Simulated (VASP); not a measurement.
RbSrCl3, 5 atoms in the cell. It takes space group Pm-3m (No. 221, cubic). Conventional cell: a = 5.437 Å, b = 5.437 Å, c = 5.437 Å, α = 90.00°, β = 90.00°, γ = 90.00°. Within 5.0 Å of Rb (site symmetry m-3m) lie 12 Cl at 3.84 Å and 8 Sr at 4.71 Å. Sr (site symmetry m-3m) has 6 Cl at 2.72 Å within 3.6 Å. Within 3.6 Å of Cl (site symmetry 4/mmm) lie 2 Sr at 2.72 Å. 

```yaml
Program: VASP 6.6.1
Task: single point
Functional: PBEsol
Potentials_or_basis: VASP PAW PBE potentials, release 64 (Rb_sv, Sr_sv, Cl)
Cutoff: 500 eV
k_mesh: 4 × 4 × 4
Occupations: gaussian, width 0.02 eV
Spin: no spin polarisation
Dipole_correction: no
Further_INCAR_settings: ALGO = Normal; EDIFF = 1e-06; NBANDS = 28
```

Potentials or basis: VASP PAW PBE potentials, release 64 (Rb_sv, Sr_sv, Cl).

Launch:

```console
$ cat potpaw_PBE.64/Rb_sv/POTCAR potpaw_PBE.64/Sr_sv/POTCAR potpaw_PBE.64/Cl/POTCAR > POTCAR
$ mpirun -np 1 vasp_std > vasp.out
```

Hardware: 1 thread of Intel Xeon 8481C, on a shared host.

Question: Estimate the wall time of this run.

Answer: Run time: 54 s on 1 thread of Intel Xeon 8481C, on a shared host, peak memory 0.26 GiB. Counts: scf iterations 13, k points 10.
